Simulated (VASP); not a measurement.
# C in VASP: further runs

The runs below take C through electric field gradients, with LDA.

Everything below comes from runs of VASP 6.6.1. Logs are shortened: lines on timing, memory, paths and dates and some standing lists are left out, and cuts for length are marked.

### 1 The cell of the first run

The structure is cubic, space group Fd-3m (No. 227). Conventional cell: a = 3.579 Å, b = 3.579 Å, c = 3.579 Å, α = 90.00°, β = 90.00°, γ = 90.00°. C (site symmetry -43m) has 4 C at 1.55 Å within 2.1 Å.

### 2 Electric field gradients, LDA (5.73 Å³/atom)

Contents of INCAR:

```
SYSTEM = C
PREC = Accurate
ENCUT = 520
EDIFF = 1E-8
ISMEAR = -1
SIGMA = 0.08
LREAL = .FALSE.
LASPH = .TRUE.
NELM = 120
ALGO = Normal
ISIF = 2
LWAVE = .FALSE.
LCHARG = .FALSE.
LEFG = .TRUE.
NBANDS = 11
GGA_COMPAT = .FALSE.
```

Contents of KPOINTS:

```
Automatic mesh
0
G
  20 20 20
  0 0 0
```

Contents of POSCAR:

```
C
1.0
    0.0000000000      1.7893249605      1.7893249605
    1.7893249605      0.0000000000      1.7893249605
    1.7893249605      1.7893249605      0.0000000000
C
2
Direct
    0.5000000000      0.5000000000      0.5000000000
    0.7500000000      0.7500000000      0.7500000000
```

Potentials or basis: VASP PAW LDA potentials, release 64 (C).

Launch:

```console
$ cat potpaw_LDA.64/C/POTCAR > POTCAR
$ mpirun -np 1 vasp_std > vasp.out
```

OUTCAR:

```text
SYSTEM = C
   PREC = Accurate
   ENCUT = 520
   EDIFF = 1E-8
   ISMEAR = -1
   LREAL = .FALSE.
   LASPH = .TRUE.
   NELM = 120
   ISIF = 2

 ion  position               nearest neighbor table
   1  0.500  0.500  0.500-   2 1.55   2 1.55   2 1.55   2 1.55
   2  0.750  0.750  0.750-   1 1.55   1 1.55   1 1.55   1 1.55

  LATTYP: Found a face centered cubic cell.
 ALAT       =     3.5786499210

  Lattice vectors:

 A1 = (   0.0000000000,   1.7893249605,   1.7893249605)
 A2 = (   1.7893249605,   0.0000000000,   1.7893249605)
 A3 = (   1.7893249605,   1.7893249605,   0.0000000000)

Analysis of symmetry for initial positions (statically):
=====================================================================
 Subroutine PRICEL returns:
 Original cell was already a primitive cell.

 Routine SETGRP: Setting up the symmetry group for a
 face centered cubic supercell.

 Subroutine GETGRP returns: Found 48 space group operations
 (whereof 24 operations were pure point group operations)
 out of a pool of 48 trial point group operations.

The static configuration has the point symmetry T_d .
 The point group associated with its full space group is O_h .

Analysis of symmetry for dynamics (positions and initial velocities):
=====================================================================
 Subroutine PRICEL returns:
 Original cell was already a primitive cell.

 Routine SETGRP: Setting up the symmetry group for a
 face centered cubic supercell.

 Subroutine GETGRP returns: Found 48 space group operations
 (whereof 24 operations were pure point group operations)
 out of a pool of 48 trial point group operations.

The dynamic configuration has the point symmetry T_d .
 The point group associated with its full space group is O_h .

 Subroutine INISYM returns: Found 48 space group operations
 (whereof 24 operations are pure point group operations),
 and found     1 'primitive' translations

----------------------------------------------------------------------------------------

                                     Primitive cell

  volume of cell :      11.4577

  direct lattice vectors                    reciprocal lattice vectors
     0.000000000  1.789324960  1.789324960    -0.279434989  0.279434989  0.279434989
     1.789324960  0.000000000  1.789324960     0.279434989 -0.279434989  0.279434989
     1.789324960  1.789324960  0.000000000     0.279434989  0.279434989 -0.279434989

  length of vectors
     2.530487627  2.530487627  2.530487627     0.483995598  0.483995598  0.483995598

  position of ions in fractional coordinates (direct lattice)
     0.500000000  0.500000000  0.500000000
     0.750000000  0.750000000  0.750000000

  ion indices of the primitive-cell ions
   primitive index   ion index
                 1           1
                 2           2

----------------------------------------------------------------------------------------

 KPOINTS: Automatic mesh

Automatic generation of k-mesh.
 Grid dimensions read from file:
 generate k-points for:   20   20   20

 Generating k-lattice:

  Cartesian coordinates                     Fractional coordinates (reciprocal lattice)
    -0.013971749  0.013971749  0.013971749     0.050000000  0.000000000  0.000000000
     0.013971749 -0.013971749  0.013971749     0.000000000  0.050000000  0.000000000
     0.013971749  0.013971749 -0.013971749     0.000000000  0.000000000  0.050000000

  Length of vectors
     0.024199780  0.024199780  0.024199780

  Shift w.r.t. Gamma in fractional coordinates (k-lattice)
     0.000000000  0.000000000  0.000000000

 Subroutine IBZKPT returns following result:
 ===========================================

 Found    256 irreducible k-points:

 Following reciprocal coordinates:
            Coordinates               Weight
  0.000000  0.000000  0.000000      1.000000
  0.050000  0.000000  0.000000      8.000000
  0.100000  0.000000  0.000000      8.000000
  0.150000  0.000000  0.000000      8.000000
  0.200000  0.000000  0.000000      8.000000
  0.250000  0.000000  0.000000      8.000000
[... 16 lines left out ...]
 -0.400000  0.050000  0.000000     24.000000
 -0.350000  0.050000  0.000000     24.000000
 [... further k-points ...]
   k-points           NKPTS =    256   k-points in BZ     NKDIM =    256   number of bands    NBANDS=     11
   number of dos      NEDOS =    301   number of ions     NIONS =      2
   total plane-waves  NPLWV =   8000
   dimension x,y,z NGX =    20 NGY =   20 NGZ =   20
   dimension x,y,z NGXF=    40 NGYF=   40 NGZF=   40
   ions per type =               2
   NGX,Y,Z   is equivalent  to a cutoff of  13.14, 13.14, 13.14 a.u.
   NGXF,Y,Z  is equivalent  to a cutoff of  26.28, 26.28, 26.28 a.u.
 SYSTEM =  C
   PREC   = accura    normal or accurate (medium, high low for compatibility)
   ISTART =      0    job   : 0-new  1-cont  2-samecut
   ICHARG =      2    charge: 1-file 2-atom 10-const
   ISPIN  =      1    spin polarized calculation?
   LNONCOLLINEAR =      F non collinear calculations
   LSORBIT =      F    spin-orbit coupling
   LASPH  =      T    aspherical Exc in radial PAW
   ENCUT  =  520.0 eV  38.22 Ry    6.18 a.u.   4.71  4.71  4.71*2*pi/ulx,y,z
   NELM   =    120;   NELMIN=  2; NELMDL= -5     # of ELM steps
   EDIFF  = 0.1E-07   stopping-criterion for ELM
   LREAL  =      F    real-space projection
   EDIFFG = 0.1E-06   stopping-criterion for IOM
   NSW    =      0    number of steps for IOM
   IBRION =     -1    ionic relax: 0-MD 1-quasi-New 2-CG
   NFREE  =      0    steps in history (QN), initial steepest desc. (CG)
   ISIF   =      2    stress and relaxation
   ISYM   =      2    0-nonsym 1-usesym 2-fastsym
   POTIM  = 0.5000    time-step for ionic-motion
   TEBEG  =    0.0;   TEEND  =   0.0 temperature during run
   PSTRESS=    0.0 pullay stress
   NELECT =       8.0000    total number of electrons
   NUPDOWN=      -1.0000    fix difference up-down
   EMIN   =  10.00;   EMAX   =-10.00  energy-range for DOS
   EFERMI =   0.00;   METHOD = LEGACY
   ISMEAR =    -1;   SIGMA  =   0.08  broadening in eV -4-tet -1-fermi 0-gaus
   EFERMI_NEDOS =   21; number of points for ismear=-14 and -15
   IALGO  =     38    algorithm
   IMIX   =      4    mixing-type and parameters
     AMIX     =   0.40;   BMIX     =  1.00
     AMIX_MAG =   1.60;   BMIX_MAG =  1.00
  volume/ion in A,a.u.               =       5.73        38.66
  Fermi-wavevector in a.u.,A,eV,Ry     =   1.452353  2.744550 28.699178  2.109330
  Thomas-Fermi vector in A             =   2.569745
   LORBIT       =      0    0 simple, 1 ext, 2 COOP (PROOUT), +10 PAW based schemes
   GGA     = CA    functional components
   LHFCALC =     F    Hartree Fock is set to
   AEXX    =    0.0000 exact exchange contribution
   IVDW    =     0    specifies the selected vdW correction
   LEPSILON=     F    determine dielectric tensor
   LRPA    =     F    only Hartree local field effects (RPA)
 non-spin polarized calculation
  energy-cutoff  :      520.00
  volume of cell :       11.46
 maximum number of plane-waves:       331
   NGX =  9   NGY =  9   NGZ =  9

 number of electron       7.9999999 magnetization

 Free energy of the ion-electron system (eV)
  ---------------------------------------------------
  ext. energy  EPLUGINS =         0.00000000
  ---------------------------------------------------
  free energy    TOTEN  =       -20.22570899 eV

  energy without entropy =      -20.22570899  energy(sigma->0) =      -20.22570899

 E-fermi :  10.9786     XC(G=0): -13.4513

 val. band max:        9.5778597549   @ k =   0.0000   0.0000   0.0000
 cond. band min:      13.6558612807   @ k =   0.3500   0.3500   0.0000
 fundamental gap:      4.0780015258
 Fermi energy:        10.9786450553

 k-point     1 :       0.0000    0.0000    0.0000
  band No.  band energies     occupation
      1     -11.6079      2.00000
      2       9.5779      2.00000
      3       9.5779      2.00000
      4       9.5779      2.00000
      5      15.0923      0.00000
      6      15.0923      0.00000
      7      15.0923      0.00000
      8      22.9069      0.00000
      9      28.4510      0.00000
     10      36.0962      0.00000
     11      36.0962      0.00000
[... 309 lines left out ...]
 k-point    24 :      -0.3500    0.0500    0.0000
  band No.  band energies     occupation
      1      -7.9479      2.00000
      2      -0.6503      2.00000
      3       6.6086      2.00000
      4       7.2610      2.00000
      5      17.7433      0.00000
      6      18.0435      0.00000
      7      18.4515      0.00000
      8      24.5556      0.00000
      9      30.2009      0.00000
     10      32.2359      0.00000
     11      33.5676      0.00000

 [... further k-points ...]

------------------------ aborting loop because EDIFF is reached ----------------------------------------

  FORCE on cell =-STRESS in cart. coord.  units (eV):
  Direction    XX          YY          ZZ          XY          YZ          ZX
  --------------------------------------------------------------------------------------
  -------------------------------------------------------------------------------------
  Total       -1.1292744     -1.1292744     -1.1292744     -0.0000000     -0.0000000      0.0000000
  in kB     -157.9110147   -157.9110147   -157.9110147     -0.0000000     -0.0000000      0.0000000
  external PRESSURE =    -157.9110147 kB  Pullay stress =       0.0000000 kB

 VOLUME and BASIS-vectors are now :
 -----------------------------------------------------------------------------
  energy-cutoff  :      520.00
  volume of cell :       11.46
      direct lattice vectors                 reciprocal lattice vectors
     0.000000000  1.789324960  1.789324960    -0.279434989  0.279434989  0.279434989
     1.789324960  0.000000000  1.789324960     0.279434989 -0.279434989  0.279434989
     1.789324960  1.789324960  0.000000000     0.279434989  0.279434989 -0.279434989

 POSITION                                       TOTAL-FORCE (eV/Angst)
 -----------------------------------------------------------------------------------
      1.78932      1.78932      1.78932         0.000000      0.000000     -0.000000
      2.68399      2.68399      2.68399        -0.000000     -0.000000      0.000000
 -----------------------------------------------------------------------------------
    total drift:                                0.000000     -0.000000      0.000000

  FREE ENERGIE OF THE ION-ELECTRON SYSTEM (eV)
  ---------------------------------------------------
  free  energy   TOTEN  =       -20.2257089940 eV

  energy  without entropy=      -20.2257089939  energy(sigma->0) =      -20.22570899

 Electric field gradients (V/A^2)
---------------------------------------------------------------------
 ion       V_xx      V_yy      V_zz      V_xy      V_xz      V_yz
---------------------------------------------------------------------
   1      -0.000    -0.000    -0.000    -0.000    -0.000    -0.000
   2      -0.000    -0.000    -0.000    -0.000    -0.000    -0.000
---------------------------------------------------------------------

 Electric field gradients after diagonalization (V/A^2)
 (convention: |V_zz| > |V_xx| > |V_yy|)
----------------------------------------------------------------------
 ion       V_xx      V_yy      V_zz     asymmetry (V_yy - V_xx)/ V_zz
----------------------------------------------------------------------
   1       0.000     0.000    -0.000       0.000
   2       0.000     0.000    -0.000       0.000
----------------------------------------------------------------------

           NMR quadrupolar parameters

 Cq : quadrupolar parameter    Cq=e*Q*V_zz/h
 eta: asymmetry parameters     (V_yy - V_xx)/ V_zz
 Q  : nuclear electric quadrupole moment in mb (millibarn)
----------------------------------------------------------------------
 ion       Cq(MHz)       eta       Q (mb)
----------------------------------------------------------------------
   1      -0.000       0.000       1.000
   2      -0.000       0.000       1.000
----------------------------------------------------------------------
```

It took 22 s on 1 thread of Intel Xeon (Emerald Rapids), shared host; peak memory 0.13 GiB.

What came out:

| Quantity | Value |
| --- | --- |
| Free energy | -20.2257 eV |
| Pressure | -15.8 GPa |
| Band gap on the k mesh | 4.08 eV (least direct gap 5.51 eV) |
| Largest electric field gradient by atom | under 0.05 V/Å² on every atom |

Caveat: the cell stands under tension. A k mesh can miss the band edges.

### 3 Electric field gradients, LDA (equal xy, yz and zx shear strains of +2 %)

Contents of INCAR:

```
SYSTEM = C
  PREC = Accurate
  ENCUT = 1000
  EDIFF = 1E-8
  ISMEAR = -1
  SIGMA = 0.08
  LREAL = .FALSE.
  LASPH = .TRUE.
  NELM = 120
  ALGO = Normal
  ISIF = 2
  LWAVE = .FALSE.
  LCHARG = .FALSE.
  LEFG = .TRUE.
  NBANDS = 11
  GGA_COMPAT = .FALSE.
```

KPOINTS is that of step 2.

Contents of POSCAR:

```
C
1.0
    0.0356680000      1.8012340000      1.8012340000
    1.8012340000      0.0356680000      1.8012340000
    1.8012340000      1.8012340000      0.0356680000
C
2
Direct
    0.5000000000      0.5000000000      0.5000000000
    0.7500000000      0.7500000000      0.7500000000
```

Potentials or basis: VASP PAW LDA potentials, release 64 (C_h).

Launch:

```console
$ cat potpaw_LDA.64/C_h/POTCAR > POTCAR
$ mpirun -np 1 vasp_std > vasp.out
```

OUTCAR:

```text
SYSTEM = C
   PREC = Accurate
   ENCUT = 1000
   EDIFF = 1E-8
   ISMEAR = -1
   LREAL = .FALSE.
   LASPH = .TRUE.
   NELM = 120
   ISIF = 2

 ion  position               nearest neighbor table
   1  0.500  0.500  0.500-
   2  0.750  0.750  0.750-

  LATTYP: Found a trigonal (rhomboedric) cell.
 ALAT       =     2.5475792533
 COS(alpha) =     0.5197000882

  Lattice vectors:

 A1 = (   0.0356680000,   1.8012340000,   1.8012340000)
 A2 = (   1.8012340000,   0.0356680000,   1.8012340000)
 A3 = (   1.8012340000,   1.8012340000,   0.0356680000)
[... 548 lines left out ...]
  ---------------------------------------------------
  free  energy   TOTEN  =       -20.2324633802 eV

  energy  without entropy=      -20.2324633802  energy(sigma->0) =      -20.23246338

 Electric field gradients (V/A^2)
---------------------------------------------------------------------
 ion       V_xx      V_yy      V_zz      V_xy      V_xz      V_yz
---------------------------------------------------------------------
   1       0.000     0.000    -0.000     2.167     2.167     2.167
   2      -0.000     0.000     0.000     2.167     2.167     2.167
---------------------------------------------------------------------

 Electric field gradients after diagonalization (V/A^2)
 (convention: |V_zz| > |V_xx| > |V_yy|)
----------------------------------------------------------------------
 ion       V_xx      V_yy      V_zz     asymmetry (V_yy - V_xx)/ V_zz
----------------------------------------------------------------------
   1      -2.167    -2.167     4.334       0.000
   2      -2.167    -2.167     4.334       0.000
----------------------------------------------------------------------

           NMR quadrupolar parameters

 Cq : quadrupolar parameter    Cq=e*Q*V_zz/h
 eta: asymmetry parameters     (V_yy - V_xx)/ V_zz
 Q  : nuclear electric quadrupole moment in mb (millibarn)
----------------------------------------------------------------------
 ion       Cq(MHz)       eta       Q (mb)
----------------------------------------------------------------------
   1       0.010       0.000       1.000
   2       0.010       0.000       1.000
----------------------------------------------------------------------
```

OSZICAR:

```text
N       E                     dE             d eps       ncg     rms          rms(c)
DAV:   1     0.131573980473E+02    0.13157E+02   -0.69511E+03 17254   0.118E+03
DAV:   2    -0.198902950777E+02   -0.33048E+02   -0.31331E+02 24355   0.178E+02
DAV:   3    -0.210014415299E+02   -0.11111E+01   -0.11076E+01 20791   0.270E+01
DAV:   4    -0.210045492236E+02   -0.31077E-02   -0.31075E-02 18449   0.161E+00
DAV:   5    -0.210045531513E+02   -0.39278E-05   -0.39277E-05 20141   0.600E-02    0.492E+00
DAV:   6    -0.204347602372E+02    0.56979E+00   -0.30129E-01 18026   0.384E+00    0.264E+00
DAV:   7    -0.202326111914E+02    0.20215E+00   -0.36375E-01 19380   0.419E+00    0.355E-01
DAV:   8    -0.202324780135E+02    0.13318E-03   -0.87612E-03 18446   0.874E-01    0.296E-02
DAV:   9    -0.202324621261E+02    0.15887E-04   -0.48293E-05 19848   0.584E-02    0.143E-02
DAV:  10    -0.202324634083E+02   -0.12823E-05   -0.36981E-06 19299   0.172E-02    0.286E-03
DAV:  11    -0.202324633849E+02    0.23449E-07   -0.23761E-07 19654   0.461E-03    0.597E-04
DAV:  12    -0.202324633802E+02    0.47007E-08   -0.11305E-08 14835   0.101E-03
   1 F= -.20232463E+02 E0= -.20232463E+02  d E =-.160015E-10
```

stdout:

```text
POSCAR found type information on POSCAR C
 POSCAR found :  1 types and       2 ions
 scaLAPACK will be used
 LDA part: xc-table for (Slater(with rela. corr.)+CA(PZ))
 , standard interpolation
 POSCAR, INCAR and KPOINTS ok, starting setup
 FFT: planning ... GRIDC
 FFT: planning ... GRID_SOFT
 FFT: planning ... GRID
 WAVECAR not read
 entering main loop
ion   1

ion   2
```

Wall time 4.3 min (1 thread of Intel Xeon Platinum 8375C at 2.90GHz (Ice Lake), shared host); peak memory 0.3 GiB.

Results:

```
Free energy                             : -20.2325 eV
Pressure                                : -11.5 GPa
Largest force                           : 0.040 eV/Å
Band gap on the k mesh                  : 4.06 eV (least direct gap 4.88 eV)
Largest electric field gradient by atom : C +4.3 V/Å²
```

Forces in eV/Å, atoms in the order of the input:
```
C    0.023  0.023  0.023
C   -0.023 -0.023 -0.023
```

Electric field gradients, principal values (V/Å²):
| atom | least | middle | greatest (by size) |
| --- | --- | --- | --- |
| 1 C | -2.167 | -2.167 | 4.334 |
| 2 C | -2.167 | -2.167 | 4.334 |

Caveat: the cell differs from its parent crystal (equal xy, yz and zx shear strains of +2 %); the cell stands under tension; without QUAD_EFG the Cq values of the log hold for a quadrupole moment of 1 mb, not for the nuclei. A k mesh can miss the band edges.

[end of part 1 of 2]
